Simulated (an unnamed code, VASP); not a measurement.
# TiAl3 in VASP and in the unnamed code

```
Ti Al
1.0
     2.83968    0.00000    0.00000
     0.00000    4.68126    0.00000
     0.00000    0.00000    4.90074
Ti Al
1 3
Direct
  0.00000 0.50000 0.16592
  0.50000 0.50000 0.66727
  0.50000 0.00000 0.33091
  0.00000 0.00000 0.83590
```

Alike in both runs: task single point; functional PBE; k mesh 24 × 16 × 14; occupations gaussian, width 0.1 eV; no spin polarisation.

|  | VASP | unnamed code |
| --- | --- | --- |
| version | VASP 6.6.1 | unnamed code |
| potentials or method | VASP PAW PBE potentials, release 64 (Ti_sv, Al) | scalar-relativistic, plane waves, PAW |
| plane-wave cutoff (eV) | 520 | 420 |
| valence electrons in the cell | 21 | 21 |

The unnamed code gave:

| Quantity | Value |
| --- | --- |
| gap on the k mesh at the Fermi level (eV) | none |
| pressure (GPa) | -0.1 |
| traceless stress, the component that is largest in VASP (GPa) | -1.10 |
| rms of the force components (eV/Å) | 0.016 |

What did VASP give for the same quantities?

gap on the k mesh at the Fermi level (eV): none; pressure (GPa): -0.1; traceless stress, the component that is largest in VASP (GPa): -1.11; rms of the force components (eV/Å): 0.016.

Atom by atom the forces differ by 0.001 eV/Å (rms over components). A gap of «none» marks a metal or a gap that the smearing closes. With one functional, cell and mesh, what is left measures potentials, basis and numerics.

How long it took:

|  | VASP | unnamed code |
| --- | --- | --- |
| wall time | not given | 214 s |
| run on | 1 core | 1 thread |
| processor | AMD EPYC 9R45 (Zen 5) | AMD EPYC (Zen 3) |
| launch command | `mpirun -np 1 vasp_std > vasp.out` | `dft run input.yaml --threads 1 --pin off --max-ram 2560MiB --backend cpu --events-out ev --progress --plain --runs-dir out` |

Each time is that of a single run on a shared host, so it is rough. A run may also have computed things that aren't shown. The unnamed code was a development build. These times show the scale of the cost.
